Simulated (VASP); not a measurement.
# Ga4As3 in VASP: single point with PBEsol

Aim: the single point of Ga4As3 with PBEsol.

Program: VASP 6.6.1. These are calculated values, not measurements. Logs are shortened: lines on timing, memory, paths and dates and some standing lists are left out, and cuts for length are marked.

## Step 1: The cell of the first run

The cell holds a slab with vacuum, 7 atoms: a = 3.998 Å, b = 3.998 Å, c = 28.481 Å, α = 90.00°, β = 90.00°, γ = 90.00°.

## Step 2: Single point, PBEsol

Input file INCAR:

```
PREC = Accurate
ENCUT = 400
EDIFF = 1E-6
ISMEAR = 0
SIGMA = 0.05
LREAL = False
LASPH = True
NELM = 120
ALGO = Normal
ISIF = 2
LWAVE = False
LCHARG = False
LDIPOL = True
IDIPOL = 3
DIPOL = 0.5 0.5 0.501
GGA = PS
NBANDS = 42
GGA_COMPAT = False
NELMDL = -8
```

Input file KPOINTS:

```
Automatic mesh
0
Gamma
  7 7 1
```

Input file POSCAR:

```
Ga4As3
1.0
    3.9977696100      0.0000000000      0.0000000000
    0.0000000000      3.9977696100      0.0000000000
    0.0000000000      0.0000000000     28.4805502543
Ga As
4 3
Direct
    0.5000000000      0.5000000000      0.3511168117
    0.0000000000      0.0000000000      0.4503722706
    0.5000000000      0.5000000000      0.5498305851
    0.0000000000      0.0000000000      0.6544546444
    0.5000000000      0.0000000000      0.4007445411
    0.0000000000      0.5000000000      0.4996075452
    0.5000000000      0.0000000000      0.5989576978
```

Potentials or basis: VASP PAW PBE potentials, release 64 (Ga_d, As).

On the command line:

```console
> cat potpaw_PBE.64/Ga_d/POTCAR potpaw_PBE.64/As/POTCAR > POTCAR
> mpirun -np 1 vasp_std > vasp.out
```

OUTCAR:

```text
PREC = Accurate
   ENCUT = 400
   EDIFF = 1E-6
   ISMEAR = 0
   LREAL = False
   LASPH = True
   NELM = 120
   ISIF = 2
   GGA = PS
   NELMDL = -8

 ion  position               nearest neighbor table
   1  0.500  0.500  0.351-   5 2.45   5 2.45
   2  0.000  0.000  0.450-   6 2.44   6 2.44   5 2.45   5 2.45
   3  0.500  0.500  0.550-   7 2.44   7 2.44   6 2.46   6 2.46
   4  0.000  0.000  0.654-   7 2.55   7 2.55
   5  0.500  0.000  0.401-   1 2.45   1 2.45   2 2.45   2 2.45
   6  0.000  0.500  0.500-   2 2.44   2 2.44   3 2.46   3 2.46
   7  0.500  0.000  0.599-   3 2.44   3 2.44   4 2.55   4 2.55

  LATTYP: Found a simple tetragonal cell.
 ALAT       =     3.9977696100
 C/A-ratio  =     7.1241099495

  Lattice vectors:

 A1 = (   3.9977696100,   0.0000000000,   0.0000000000)
 A2 = (   0.0000000000,   3.9977696100,   0.0000000000)
 A3 = (   0.0000000000,   0.0000000000,  28.4805502543)

Analysis of symmetry for initial positions (statically):
=====================================================================
 Subroutine PRICEL returns:
 Original cell was already a primitive cell.

 Routine SETGRP: Setting up the symmetry group for a
 simple tetragonal supercell.

 Subroutine GETGRP returns: Found  4 space group operations
 (whereof  4 operations were pure point group operations)
 out of a pool of 16 trial point group operations.

The static configuration has the point symmetry C_2v.

Analysis of symmetry for dynamics (positions and initial velocities):
=====================================================================
 Subroutine PRICEL returns:
 Original cell was already a primitive cell.

 Routine SETGRP: Setting up the symmetry group for a
 simple tetragonal supercell.

 Subroutine GETGRP returns: Found  4 space group operations
 (whereof  4 operations were pure point group operations)
 out of a pool of 16 trial point group operations.

The dynamic configuration has the point symmetry C_2v.

 Subroutine INISYM returns: Found  4 space group operations
 (whereof  4 operations are pure point group operations),
 and found     1 'primitive' translations

----------------------------------------------------------------------------------------

                                     Primitive cell

  volume of cell :     455.1808

  direct lattice vectors                    reciprocal lattice vectors
     3.997769610  0.000000000  0.000000000     0.250139477  0.000000000  0.000000000
     0.000000000  3.997769610  0.000000000     0.000000000  0.250139477  0.000000000
     0.000000000  0.000000000 28.480550254     0.000000000  0.000000000  0.035111681

  length of vectors
     3.997769610  3.997769610 28.480550254     0.250139477  0.250139477  0.035111681

  position of ions in fractional coordinates (direct lattice)
     0.500000000  0.500000000  0.351116812
     0.000000000  0.000000000  0.450372271
     0.500000000  0.500000000  0.549830585
     0.000000000  0.000000000  0.654454644
     0.500000000  0.000000000  0.400744541
     0.000000000  0.500000000  0.499607545
     0.500000000  0.000000000  0.598957698

  ion indices of the primitive-cell ions
   primitive index   ion index
                 1           1
                 2           2
                 3           3
                 4           4
                 5           5
                 6           6
                 7           7

----------------------------------------------------------------------------------------

 KPOINTS: Automatic mesh

Automatic generation of k-mesh.
 Grid dimensions read from file:
 generate k-points for:    7    7    1

 Generating k-lattice:

  Cartesian coordinates                     Fractional coordinates (reciprocal lattice)
     0.035734211  0.000000000  0.000000000     0.142857143  0.000000000  0.000000000
     0.000000000  0.035734211  0.000000000     0.000000000  0.142857143  0.000000000
     0.000000000  0.000000000  0.035111681     0.000000000  0.000000000  1.000000000

  Length of vectors
     0.035734211  0.035734211  0.035111681

  Shift w.r.t. Gamma in fractional coordinates (k-lattice)
     0.000000000  0.000000000  0.000000000

 Subroutine IBZKPT returns following result:
 ===========================================

 Found     16 irreducible k-points:

 Following reciprocal coordinates:
            Coordinates               Weight
  0.000000  0.000000  0.000000      1.000000
  0.142857  0.000000  0.000000      2.000000
  0.000000  0.142857  0.000000      2.000000
  0.285714  0.000000  0.000000      2.000000
  0.000000  0.285714  0.000000      2.000000
  0.428571  0.000000  0.000000      2.000000
[... 8 lines left out ...]
 -0.285714  0.428571  0.000000      4.000000
  0.428571  0.428571  0.000000      4.000000
   k-points           NKPTS =     16   k-points in BZ     NKDIM =     16   number of bands    NBANDS=     42
   number of dos      NEDOS =    301   number of ions     NIONS =      7
   total plane-waves  NPLWV = 150528
   dimension x,y,z NGX =    28 NGY =   28 NGZ =  192
   dimension x,y,z NGXF=    56 NGYF=   56 NGZF=  384
   ions per type =               4   3
   NGX,Y,Z   is equivalent  to a cutoff of  11.64, 11.64, 11.21 a.u.
   NGXF,Y,Z  is equivalent  to a cutoff of  23.29, 23.29, 22.41 a.u.
 SYSTEM =  unknown system
   PREC   = accura    normal or accurate (medium, high low for compatibility)
   ISTART =      0    job   : 0-new  1-cont  2-samecut
   ICHARG =      2    charge: 1-file 2-atom 10-const
   ISPIN  =      1    spin polarized calculation?
   LNONCOLLINEAR =      F non collinear calculations
   LSORBIT =      F    spin-orbit coupling
   LASPH  =      T    aspherical Exc in radial PAW
   ENCUT  =  400.0 eV  29.40 Ry    5.42 a.u.   6.52  6.52 46.44*2*pi/ulx,y,z
   NELM   =    120;   NELMIN=  2; NELMDL= -8     # of ELM steps
   EDIFF  = 0.1E-05   stopping-criterion for ELM
   LREAL  =      F    real-space projection
   EDIFFG = 0.1E-04   stopping-criterion for IOM
   NSW    =      0    number of steps for IOM
   IBRION =     -1    ionic relax: 0-MD 1-quasi-New 2-CG
   NFREE  =      0    steps in history (QN), initial steepest desc. (CG)
   ISIF   =      2    stress and relaxation
   ISYM   =      2    0-nonsym 1-usesym 2-fastsym
   POTIM  = 0.5000    time-step for ionic-motion
   TEBEG  =    0.0;   TEEND  =   0.0 temperature during run
   PSTRESS=    0.0 pullay stress
   NELECT =      67.0000    total number of electrons
   NUPDOWN=      -1.0000    fix difference up-down
   EMIN   =  10.00;   EMAX   =-10.00  energy-range for DOS
   EFERMI =   0.00;   METHOD = LEGACY
   ISMEAR =     0;   SIGMA  =   0.05  broadening in eV -4-tet -1-fermi 0-gaus
   EFERMI_NEDOS =   21; number of points for ismear=-14 and -15
   IALGO  =     38    algorithm
   IMIX   =      4    mixing-type and parameters
     AMIX     =   0.40;   BMIX     =  1.00
     AMIX_MAG =   1.60;   BMIX_MAG =  1.00
  volume/ion in A,a.u.               =      65.03       438.82
  Fermi-wavevector in a.u.,A,eV,Ry     =   0.864381  1.633443 10.165651  0.747154
  Thomas-Fermi vector in A             =   1.982469
   LORBIT       =      0    0 simple, 1 ext, 2 COOP (PROOUT), +10 PAW based schemes
   GGA     = PS    functional components
   LHFCALC =     F    Hartree Fock is set to
   AEXX    =    0.0000 exact exchange contribution
   IVDW    =     0    specifies the selected vdW correction
   LEPSILON=     F    determine dielectric tensor
   LRPA    =     F    only Hartree local field effects (RPA)
 non-spin polarized calculation
 Gauss-broadening in eV      SIGMA  =   0.05
  energy-cutoff  :      400.00
  volume of cell :      455.18
 maximum number of plane-waves:      8317
 NGX is ok and might be reduce to    28
   NGX = 13   NGY = 13   NGZ = 93

 dipolmoment           0.000000      0.000000     -0.005921 electrons x Angstroem

 number of electron      67.0000027 magnetization

 dipolmoment           0.000000      0.000000      0.012072 electrons x Angstroem

 Free energy of the ion-electron system (eV)
  ---------------------------------------------------
  ext. energy  EPLUGINS =         0.00000000
  ---------------------------------------------------
  free energy    TOTEN  =       -27.47241812 eV

  energy without entropy =      -27.46603452  energy(sigma->0) =      -27.46922632

 E-fermi :  -1.6156     XC(G=0):  -4.0618

 val. band max:       -1.6290305398   @ k =  -0.1429   0.4286   0.0000
 cond. band min:      -1.5912931242   @ k =   0.0000   0.2857   0.0000
 fundamental gap:      0.0377374156
 Fermi energy:        -1.6156321729

 k-point     1 :       0.0000    0.0000    0.0000
  band No.  band energies     occupation
      1     -16.7541      2.00000
      2     -16.6750      2.00000
      3     -16.6664      2.00000
      4     -16.6294      2.00000
      5     -16.5923      2.00000
      6     -16.5781      2.00000
[... 34 lines left out ...]
     41       1.7801      0.00000
     42       1.9108      0.00000

 k-point     2 :       0.1429    0.0000    0.0000
  band No.  band energies     occupation
      1     -16.7515      2.00000
      2     -16.6850      2.00000
      3     -16.6659      2.00000
      4     -16.6278      2.00000
      5     -16.5943      2.00000
      6     -16.5731      2.00000
[... 34 lines left out ...]
     41       2.0027      0.00000
     42       2.0672      0.00000

 k-point     3 :       0.0000    0.1429    0.0000
  band No.  band energies     occupation
      1     -16.7508      2.00000
      2     -16.6768      2.00000
      3     -16.6745      2.00000
      4     -16.6269      2.00000
      5     -16.5945      2.00000
      6     -16.5734      2.00000
[... 34 lines left out ...]
     41       1.8438      0.00000
     42       2.1348      0.00000

 k-point     4 :       0.2857    0.0000    0.0000
  band No.  band energies     occupation
      1     -16.7484      2.00000
      2     -16.7036      2.00000
      3     -16.6649      2.00000
      4     -16.6243      2.00000
      5     -16.5987      2.00000
      6     -16.5635      2.00000
[... 484 lines left out ...]
     41       2.8795      0.00000
     42       3.0592      0.00000

 k-point    15 :      -0.2857    0.4286    0.0000
  band No.  band energies     occupation
      1     -16.7486      2.00000
      2     -16.7325      2.00000
      3     -16.6513      2.00000
      4     -16.6145      2.00000
      5     -16.6105      2.00000
      6     -16.5658      2.00000
[... 34 lines left out ...]
     41       2.7548      0.00000
     42       3.0704      0.00000

 k-point    16 :       0.4286    0.4286    0.0000
  band No.  band energies     occupation
      1     -16.7511      2.00000
      2     -16.7467      2.00000
      3     -16.6389      2.00000
      4     -16.6145      2.00000
      5     -16.6131      2.00000
      6     -16.5642      2.00000
[... 34 lines left out ...]
     41       2.3239      0.00000
     42       3.4617      0.00000

------------------------ aborting loop because EDIFF is reached ----------------------------------------

 vacuum level on the upper side and lower side of the slab       (xc-potential included)        -0.088        -0.223

  FORCE on cell =-STRESS in cart. coord.  units (eV):
  Direction    XX          YY          ZZ          XY          YZ          ZX
  --------------------------------------------------------------------------------------
  -------------------------------------------------------------------------------------
  Total        0.3767880      0.8791484      0.9088430      0.0000000      0.0000000      0.0000000
  in kB        1.3262450      3.0944883      3.1990097      0.0000000      0.0000000      0.0000000
  external PRESSURE =       2.5399143 kB  Pullay stress =       0.0000000 kB

 VOLUME and BASIS-vectors are now :
 -----------------------------------------------------------------------------
  energy-cutoff  :      400.00
  volume of cell :      455.18
      direct lattice vectors                 reciprocal lattice vectors
     3.997769610  0.000000000  0.000000000     0.250139477  0.000000000  0.000000000
     0.000000000  3.997769610  0.000000000     0.000000000  0.250139477  0.000000000
     0.000000000  0.000000000 28.480550254     0.000000000  0.000000000  0.035111681

 POSITION                                       TOTAL-FORCE (eV/Angst)
 -----------------------------------------------------------------------------------
      1.99888      1.99888     10.00000         0.000000      0.000000     -0.582424
      0.00000      0.00000     12.82685         0.000000      0.000000      0.155968
      1.99888      1.99888     15.65948         0.000000      0.000000     -0.002041
      0.00000      0.00000     18.63923         0.000000      0.000000      0.015256
      1.99888      0.00000     11.41343         0.000000      0.000000      0.410185
      0.00000      1.99888     14.22910         0.000000      0.000000      0.001566
      1.99888      0.00000     17.05864         0.000000      0.000000      0.001489
 -----------------------------------------------------------------------------------
    total drift:                                0.000000      0.000000      0.000580

  FREE ENERGIE OF THE ION-ELECTRON SYSTEM (eV)
  ---------------------------------------------------
  free  energy   TOTEN  =       -27.4724181213 eV

  energy  without entropy=      -27.4660345188  energy(sigma->0) =      -27.46922632

 vacuum level on the upper side and lower side of the slab         2.952         2.814
```

Run time: 14 min. Hardware: 1 thread of Intel Xeon 8259CL, shared host; peak memory 0.48 GiB.

Results:

- Free energy: -27.4724 eV
- Largest force: 0.582 eV/Å
- Band gap on the k mesh: zero (an odd number of electrons rules out a gap without spin polarisation)

Forces on the atoms (eV/Å):
```
Ga   0.000  0.000 -0.582
Ga   0.000  0.000  0.156
Ga   0.000  0.000 -0.002
Ga   0.000  0.000  0.015
As   0.000  0.000  0.410
As   0.000  0.000  0.002
As   0.000  0.000  0.001
```

Caveat: the PAW data sets were made with another functional, which shifts forces and pressure a little; an odd number of electrons without spin polarisation forces a metal; a magnetic or distorted state may lie lower.

The gap in the log of VASP goes by the Fermi energy; the results here count the filled bands.